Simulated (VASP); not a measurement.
# Te2Mo (P6_3/mmc) in VASP: a series of runs, part 3 of 4

VASP 6.6.1.

## (4) Single point, PBEsol

This run uses another cell than the first one, of 23.10 Å³/atom.

Contents of INCAR:

```
SYSTEM = Te2Mo
PREC     = Accurate       ! precision mode
ENCUT    = 500            ! plane-wave cutoff, eV
EDIFF    = 1E-6           ! SCF threshold, eV
ISMEAR   = 0              ! smearing method
SIGMA    = 0.1            ! smearing width, eV
LREAL    = .False.        ! projectors in reciprocal space
LASPH    = .True.         ! aspherical terms in the spheres
NELM     = 120            ! most SCF steps
ALGO     = Normal         ! electronic algorithm
ISIF     = 2              ! what is computed and relaxed
LWAVE    = .False.        ! write WAVECAR
LCHARG   = .True.         ! write CHGCAR
GGA      = PS             ! functional
LELF     = .True.         ! ELF
LVHAR    = .True.       
NBANDS   = 35             ! bands
GGA_COMPAT= .False.
```

Contents of KPOINTS:

```
Automatic mesh
0
Gamma
  12 12 4
  0 0 0
```

Contents of POSCAR:

```
Te2Mo
1.0
    3.4494382991      0.0000000000      0.0000000000
   -1.7247191495      2.9873011958      0.0000000000
    0.0000000000      0.0000000000     13.4530037715
Te Mo
4 2
Direct
    0.3333333333      0.6666666667      0.6152615278
    0.6666666667      0.3333333333      0.1152615278
    0.3333333333      0.6666666667      0.8847384722
    0.6666666667      0.3333333333      0.3847384722
    0.3333333333      0.6666666667      0.2500000000
    0.6666666667      0.3333333333      0.7500000000
```

Potentials or basis: VASP PAW PBE potentials, release 64 (Te, Mo_sv).

Run with:

```sh
cat potpaw_PBE.64/Te/POTCAR potpaw_PBE.64/Mo_sv/POTCAR > POTCAR
mpirun -np 1 vasp_std > vasp.out
```

OUTCAR:

```text
SYSTEM = Te2Mo
   PREC = Accurate
   ENCUT = 500
   EDIFF = 1E-6
   ISMEAR = 0
   LREAL = .False.
   LASPH = .True.
   NELM = 120
   ISIF = 2
   GGA = PS

 ion  position               nearest neighbor table
   1  0.333  0.667  0.615-   6 2.69   6 2.69   6 2.69   3 3.63
   2  0.667  0.333  0.115-   5 2.69   5 2.69   5 2.69   4 3.63
   3  0.333  0.667  0.885-   6 2.69   6 2.69   6 2.69   1 3.63
   4  0.667  0.333  0.385-   5 2.69   5 2.69   5 2.69   2 3.63
   5  0.333  0.667  0.250-   2 2.69   4 2.69   2 2.69   4 2.69   2 2.69   4 2.69
   6  0.667  0.333  0.750-   1 2.69   3 2.69   1 2.69   3 2.69   1 2.69   3 2.69

  LATTYP: Found a hexagonal cell.
 ALAT       =     3.4494382991
 C/A-ratio  =     3.9000563585

  Lattice vectors:

 A1 = (   3.4494382991,   0.0000000000,   0.0000000000)
 A2 = (  -1.7247191495,   2.9873011958,   0.0000000000)
 A3 = (   0.0000000000,   0.0000000000,  13.4530037715)

Analysis of symmetry for initial positions (statically):
=====================================================================
 Subroutine PRICEL returns:
 Original cell was already a primitive cell.

 Routine SETGRP: Setting up the symmetry group for a
 hexagonal supercell.

 Subroutine GETGRP returns: Found 24 space group operations
 (whereof 12 operations were pure point group operations)
 out of a pool of 24 trial point group operations.

The static configuration has the point symmetry D_3d.
 The point group associated with its full space group is D_6h.

Analysis of symmetry for dynamics (positions and initial velocities):
=====================================================================
 Subroutine PRICEL returns:
 Original cell was already a primitive cell.

 Routine SETGRP: Setting up the symmetry group for a
 hexagonal supercell.

 Subroutine GETGRP returns: Found 24 space group operations
 (whereof 12 operations were pure point group operations)
 out of a pool of 24 trial point group operations.

The dynamic configuration has the point symmetry D_3d.
 The point group associated with its full space group is D_6h.

 Subroutine INISYM returns: Found 24 space group operations
 (whereof 12 operations are pure point group operations),
 and found     1 'primitive' translations

----------------------------------------------------------------------------------------

                                     Primitive cell

  volume of cell :     138.6266

  direct lattice vectors                    reciprocal lattice vectors
     3.449438299  0.000000000  0.000000000     0.289902272  0.167375155  0.000000000
    -1.724719150  2.987301196  0.000000000     0.000000000  0.334750310  0.000000000
     0.000000000  0.000000000 13.453003772     0.000000000  0.000000000  0.074332842

  length of vectors
     3.449438299  3.449438299 13.453003772     0.334750310  0.334750310  0.074332842

  position of ions in fractional coordinates (direct lattice)
     0.333333333  0.666666667  0.615261528
     0.666666667  0.333333333  0.115261528
     0.333333333  0.666666667  0.884738472
     0.666666667  0.333333333  0.384738472
     0.333333333  0.666666667  0.250000000
     0.666666667  0.333333333  0.750000000

  ion indices of the primitive-cell ions
   primitive index   ion index
[... 26 lines left out ...]
     0.000000000  0.000000000  0.000000000

 Subroutine IBZKPT returns following result:
 ===========================================

 Found     57 irreducible k-points:

 Following reciprocal coordinates:
            Coordinates               Weight
  0.000000  0.000000  0.000000      1.000000
  0.083333  0.000000  0.000000      6.000000
  0.166667 -0.000000  0.000000      6.000000
  0.250000  0.000000  0.000000      6.000000
  0.333333 -0.000000  0.000000      6.000000
  0.416667  0.000000  0.000000      6.000000
[... 16 lines left out ...]
  0.250000  0.000000  0.250000     12.000000
  0.333333 -0.000000  0.250000     12.000000
 [... further k-points ...]
   k-points           NKPTS =     57   k-points in BZ     NKDIM =     57   number of bands    NBANDS=     35
   number of dos      NEDOS =    301   number of ions     NIONS =      6
   total plane-waves  NPLWV =  76832
   dimension x,y,z NGX =    28 NGY =   28 NGZ =   98
   dimension x,y,z NGXF=    56 NGYF=   56 NGZF=  196
   ions per type =               4   2
   NGX,Y,Z   is equivalent  to a cutoff of  13.49, 13.49, 12.11 a.u.
   NGXF,Y,Z  is equivalent  to a cutoff of  26.99, 26.99, 24.22 a.u.
 SYSTEM =  Te2Mo
   PREC   = accura    normal or accurate (medium, high low for compatibility)
   ISTART =      0    job   : 0-new  1-cont  2-samecut
   ICHARG =      2    charge: 1-file 2-atom 10-const
   ISPIN  =      1    spin polarized calculation?
   LNONCOLLINEAR =      F non collinear calculations
   LSORBIT =      F    spin-orbit coupling
   LASPH  =      T    aspherical Exc in radial PAW
   ENCUT  =  500.0 eV  36.75 Ry    6.06 a.u.   6.29  6.29 24.53*2*pi/ulx,y,z
   NELM   =    120;   NELMIN=  2; NELMDL= -5     # of ELM steps
   EDIFF  = 0.1E-05   stopping-criterion for ELM
   LREAL  =      F    real-space projection
   EDIFFG = 0.1E-04   stopping-criterion for IOM
   NSW    =      0    number of steps for IOM
   IBRION =     -1    ionic relax: 0-MD 1-quasi-New 2-CG
   NFREE  =      0    steps in history (QN), initial steepest desc. (CG)
   ISIF   =      2    stress and relaxation
   ISYM   =      2    0-nonsym 1-usesym 2-fastsym
   POTIM  = 0.5000    time-step for ionic-motion
   TEBEG  =    0.0;   TEEND  =   0.0 temperature during run
   PSTRESS=    0.0 pullay stress
   NELECT =      52.0000    total number of electrons
   NUPDOWN=      -1.0000    fix difference up-down
   EMIN   =  10.00;   EMAX   =-10.00  energy-range for DOS
   EFERMI =   0.00;   METHOD = LEGACY
   ISMEAR =     0;   SIGMA  =   0.10  broadening in eV -4-tet -1-fermi 0-gaus
   EFERMI_NEDOS =   21; number of points for ismear=-14 and -15
   IALGO  =     38    algorithm
   IMIX   =      4    mixing-type and parameters
     AMIX     =   0.40;   BMIX     =  1.00
     AMIX_MAG =   1.60;   BMIX_MAG =  1.00
  volume/ion in A,a.u.               =      23.10       155.92
  Fermi-wavevector in a.u.,A,eV,Ry     =   1.180666  2.231135 18.966143  1.393972
  Thomas-Fermi vector in A             =   2.316954
   LORBIT       =      0    0 simple, 1 ext, 2 COOP (PROOUT), +10 PAW based schemes
   GGA     = PS    functional components
   LHFCALC =     F    Hartree Fock is set to
   AEXX    =    0.0000 exact exchange contribution
   IVDW    =     0    specifies the selected vdW correction
   LEPSILON=     F    determine dielectric tensor
   LRPA    =     F    only Hartree local field effects (RPA)
 non-spin polarized calculation
 Gauss-broadening in eV      SIGMA  =   0.10
  energy-cutoff  :      500.00
  volume of cell :      138.63
 maximum number of plane-waves:      3547
 NGX is ok and might be reduce to    28

 number of electron      51.9999998 magnetization

 Free energy of the ion-electron system (eV)
  ---------------------------------------------------
  ext. energy  EPLUGINS =         0.00000000
  ---------------------------------------------------
  free energy    TOTEN  =       -39.31714290 eV

  energy without entropy =      -39.31713677  energy(sigma->0) =      -39.31713984

 E-fermi :   9.4580     XC(G=0): -11.0123

 val. band max:        9.2244225584   @ k =   0.0833   0.0000   0.0000
 cond. band min:       9.7020105424   @ k =   0.2500   0.1667   0.0000
 fundamental gap:      0.4775879839
 Fermi energy:         9.4580256011

 k-point     1 :       0.0000    0.0000    0.0000
  band No.  band energies     occupation
      1     -51.6141      2.00000
      2     -51.6141      2.00000
      3     -25.8504      2.00000
      4     -25.8504      2.00000
      5     -25.6699      2.00000
      6     -25.6699      2.00000
[... 901 lines left out ...]
     34      12.9934      0.00000
     35      14.0689      0.00000

 [... further k-points ...]
[... 5 lines left out ...]
  --------------------------------------------------------------------------------------
  -------------------------------------------------------------------------------------
  Total        2.6890669      2.6890669      2.7890148      0.0000000      0.0000000      0.0000000
  in kB       31.0788922     31.0788922     32.2340402      0.0000000      0.0000000      0.0000000
  external PRESSURE =      31.4639415 kB  Pullay stress =       0.0000000 kB

 VOLUME and BASIS-vectors are now :
 -----------------------------------------------------------------------------
  energy-cutoff  :      500.00
  volume of cell :      138.63
      direct lattice vectors                 reciprocal lattice vectors
     3.449438299  0.000000000  0.000000000     0.289902272  0.167375155  0.000000000
    -1.724719150  2.987301196  0.000000000     0.000000000  0.334750310  0.000000000
     0.000000000  0.000000000 13.453003772     0.000000000  0.000000000  0.074332842

 POSITION                                       TOTAL-FORCE (eV/Angst)
 -----------------------------------------------------------------------------------
     -0.00000      1.99153      8.27712        -0.000000      0.000000     -0.030137
      1.72472      0.99577      1.55061        -0.000000     -0.000000     -0.030137
     -0.00000      1.99153     11.90239        -0.000000      0.000000      0.030137
      1.72472      0.99577      5.17589        -0.000000     -0.000000      0.030137
     -0.00000      1.99153      3.36325         0.000000      0.000000      0.000000
      1.72472      0.99577     10.08975        -0.000000      0.000000      0.000000
 -----------------------------------------------------------------------------------
    total drift:                               -0.000000      0.000000     -0.000000

  FREE ENERGIE OF THE ION-ELECTRON SYSTEM (eV)
  ---------------------------------------------------
  free  energy   TOTEN  =       -39.3171429034 eV

  energy  without entropy=      -39.3171367694  energy(sigma->0) =      -39.31713984
```

Run time: 10 min. Hardware: 1 thread of Oxide Virtual Turin-like, shared host; peak memory 0.36 GiB.

What came out:

```yaml
Free_energy: -39.3171 eV
Pressure: 3.1 GPa
Largest_force: 0.030 eV/Å
Band_gap_on_the_k_mesh: 0.48 eV (least direct gap 0.88 eV)
```

Forces on the atoms (eV/Å):
```
Te   0.000  0.000 -0.030
Te   0.000  0.000 -0.030
Te   0.000  0.000  0.030
Te   0.000  0.000  0.030
Mo   0.000  0.000  0.000
Mo   0.000  0.000  0.000
```

Levels at points of the mesh, in eV from the valence-band top:
| k point | band 22 | band 23 | band 24 | band 25 | band 26 | band 27 | band 28 | band 29 | band 30 | band 31 |
| --- | --- | --- | --- | --- | --- | --- | --- | --- | --- | --- |
| (0.00, 0.00, 0.00) | -1.17 | -1.11 | -1.11 | -0.14 | -0.07 | 2.89 | 2.89 | 3.09 | 3.09 | 3.12 |
| (0.50, 0.00, 0.00) | -2.07 | -1.30 | -1.23 | -0.76 | -0.26 | 1.24 | 1.32 | 1.32 | 1.82 | 2.45 |
| (0.00, 0.00, 0.50) | -1.14 | -1.14 | -1.14 | -0.09 | -0.09 | 2.94 | 2.94 | 2.94 | 2.94 | 3.37 |
| (0.50, 0.00, 0.50) | -2.26 | -1.23 | -1.23 | -0.52 | -0.52 | 1.27 | 1.27 | 1.59 | 1.59 | 2.98 |

Caveat: the cell stands under pressure; the PAW data sets were made with another functional, which shifts forces and pressure a little; spin-orbit coupling is left out, which moves the levels of the heavy elements; this functional lacks dispersion, which binds layers or chains, so the pressure and a relaxed spacing across them are unreliable. A k mesh can miss the band edges.

## (5) Single point, PBEsol

This run uses another cell than the first one, of 24.68 Å³/atom.

Contents of INCAR:

```
PREC     = Accurate       # precision mode
ENCUT    = 500            # plane-wave cutoff, eV
EDIFF    = 1E-6           # SCF threshold, eV
ISMEAR   = 0              # smearing method
SIGMA    = 0.1            # smearing width, eV
LREAL    = F              # projectors in reciprocal space
LASPH    = T              # aspherical terms in the spheres
NELM     = 120            # most SCF steps
ALGO     = Normal         # electronic algorithm
ISIF     = 2              # what is computed and relaxed
LWAVE    = F              # write WAVECAR
LCHARG   = T              # write CHGCAR
GGA      = PS             # functional
LELF     = T              # ELF
LVHAR    = T            
NBANDS   = 35             # bands
GGA_COMPAT= F
```

Contents of KPOINTS:

```
regular mesh
0
Gamma
  12 12 4
```

Contents of POSCAR:

```
Te2Mo
1.0
    3.4941648906      0.0000000000      0.0000000000
   -1.7470824453      3.0260355603      0.0000000000
    0.0000000000      0.0000000000     14.0025004308
Te Mo
4 2
Direct
    0.3333333333      0.6666666667      0.6210737876
    0.6666666667      0.3333333333      0.1210737876
    0.3333333333      0.6666666667      0.8789262124
    0.6666666667      0.3333333333      0.3789262124
    0.3333333333      0.6666666667      0.2500000000
    0.6666666667      0.3333333333      0.7500000000
```

Run with:

```sh
cat potpaw_PBE.64/Te/POTCAR potpaw_PBE.64/Mo_sv/POTCAR > POTCAR
mpirun -np 1 vasp_std > vasp.out
```

It took 9.5 min on 1 thread of Oxide Virtual Turin-like, shared host; peak memory 0.39 GiB.

The run converged. Its results:

```yaml
Free_energy: -39.3958 eV
Pressure: 0.1 GPa
Largest_force: 0.030 eV/Å
Band_gap_on_the_k_mesh: 0.76 eV (least direct gap 1.09 eV)
```

Forces on the atoms (eV/Å):
```
Te   0.000  0.000 -0.030
Te   0.000  0.000 -0.030
Te   0.000  0.000  0.030
Te   0.000  0.000  0.030
Mo   0.000  0.000  0.000
Mo   0.000  0.000  0.000
```

Stress tensor (GPa, compression positive):
```
0.08 0.00 0.00
0.00 0.08 0.00
0.00 0.00 0.20
```

Levels at points of the mesh, in eV from the valence-band top:
```
           k point  band 23  band 24  band 25  band 26  band 27  band 28  band 29  band 30
(0.00, 0.00, 0.00)    -0.96    -0.96    -0.35     0.00     3.03     3.03     3.16     3.16
(0.50, 0.00, 0.00)    -1.00    -0.96    -0.51    -0.22     1.36     1.41     1.51     1.87
(0.00, 0.00, 0.50)    -0.98    -0.98    -0.09    -0.09     3.07     3.07     3.07     3.07
(0.50, 0.00, 0.50)    -0.96    -0.96    -0.37    -0.37     1.38     1.38     1.71     1.71
```

Caveat: the PAW data sets were made with another functional, which shifts forces and pressure a little; spin-orbit coupling is left out, which moves the levels of the heavy elements; this functional lacks dispersion, which binds layers or chains, so the pressure and a relaxed spacing across them are unreliable.

(Part 3 of 4 ends here.)

The gap in the log of VASP goes by the Fermi energy; the results here count the filled bands.